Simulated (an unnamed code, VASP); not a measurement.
# One calculation of GdAgO2, two programs

```xyz
4
Lattice="1.6985 0.9806 6.1661 -1.6985 0.9806 6.1661 0.0000 -1.9612 6.1661" Properties=species:S:1:pos:R:3 pbc="T T T"
Ag    0.0000    0.0000    9.2491
Gd    0.0000    0.0000    0.0000
O     0.0000    0.0000    4.9335
O     0.0000    0.0000   13.5648
```

Alike in both runs: task single point; functional PBE; k mesh 7 × 7 × 7; occupations gaussian, width 0.05 eV; collinear spin; Hubbard terms Gd f U = 3.0 eV.

```csv
,VASP,unnamed code
version,VASP 6.6.1,unnamed code
potentials or method,"VASP PAW PBE potentials, release 64 (Ag, Gd, O)","scalar-relativistic, plane waves, PAW"
plane-wave cutoff (eV),520,420
valence electrons in the cell,41,49
```

VASP gave:

* gap on the k mesh at the Fermi level (eV): 0.92
* least direct gap on the mesh (eV): 1.43
* pressure (GPa): 1.9
* traceless stress, the component that is largest in VASP (GPa): -9.29
* rms of the force components (eV/Å): 0.082
* net moment per atom (μB): 1.75
* size of the moment on the site where the two differ most (μB): 6.81

Estimate the unnamed code's values.

gap on the k mesh at the Fermi level (eV): 0.88; least direct gap on the mesh (eV): 1.26; pressure (GPa): 1.1; traceless stress, the component that is largest in VASP (GPa): -9.03; rms of the force components (eV/Å): 0.109; net moment per atom (μB): 0.75; size of the moment on the site where the two differ most (μB): 2.97.

The net moments are unlike, so the other rows may belong to different states. Site moments also hang on the region over which each program counts them. The programs project onto different local orbitals, so the same U acts differently, and such runs can settle in different states. Atom by atom the forces differ by 0.032 eV/Å (rms over components). VASP's potentials hold 41 valence electrons a cell and the unnamed code's 49, so a difference there can come from the potentials and not from the codes. The unnamed code's warnings: specified occupation not kept, symmetry narrowed by occupation matrices.

Spin-orbit coupling is off throughout.

How long it took:

|  | VASP | unnamed code |
| --- | --- | --- |
| wall time | not given | 5.2 min |
| run on | 1 core | 4 threads |
| processor | virtual AMD Turin | Arm Neoverse N1 |
| launch command | `mpirun -np 1 vasp_std > vasp.out` | `dft run input.yaml --threads 4 --pin off --max-ram 6144MiB --backend cpu --events-out ev --progress --plain --runs-dir out` |

Each time is that of a single run on a host shared with other jobs, which can slow it. A time includes anything else that the run computed. The unnamed code was a development build.
